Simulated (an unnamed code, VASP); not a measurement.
# AlPH2: VASP beside the unnamed code

```xyz
4
Lattice="3.9064 0.0000 0.0000 -1.9532 3.3831 0.0000 0.0000 0.0000 32.0000" Properties=species:S:1:pos:R:3 pbc="T T T"
Al    0.0000    2.2554   16.3901
P     1.9532    1.1277   15.5983
H     0.0000    2.2554   17.9759
H     1.9532    1.1277   14.1758
```

Alike in both runs: functional PBE; dispersion D3(BJ); k mesh 6 × 6 × 1; occupations gaussian, width 0.1 eV; no spin polarisation.

The unnamed code relaxed the structure, and its values are those at the end. VASP's run is a single point on that final structure, the one shown.

```csv
,VASP,unnamed code
version,VASP 6.6.1,unnamed code
potentials or method,"VASP PAW PBE potentials, release 64 (Al, P, H), cutoff 400 eV","scalar-relativistic, plane waves, PAW"
valence electrons in the cell,10,10
```

|  | VASP | unnamed code | unnamed code less VASP |
| --- | --- | --- | --- |
| gap on the k mesh at the Fermi level (eV) | 3.19 | 3.19 | +0.003 |
| least direct gap on the mesh (eV) | 3.19 | 3.19 | +0.003 |
| rms of the force components (eV/Å) | 0.009 | 0.001 | -0.0079 |

Time and hardware:

|  | VASP | unnamed code |
| --- | --- | --- |
| wall time | not given | 40 s |
| run on | 1 core | 1 thread |
| processor | AMD EPYC 7R43 (Zen 3) | Arm Neoverse V2 |
| launch command | `mpirun -np 1 vasp_std > vasp.out` | `dft run input.yaml --threads 1 --pin off --max-ram 3072MiB --backend cpu --events-out ev --progress --plain --runs-dir out` |

Each time is that of a single run on a shared host, so it is rough. The unnamed code's time covers its whole relaxation, of 10 steps. The unnamed code was a development build. These times show the scale of the cost.
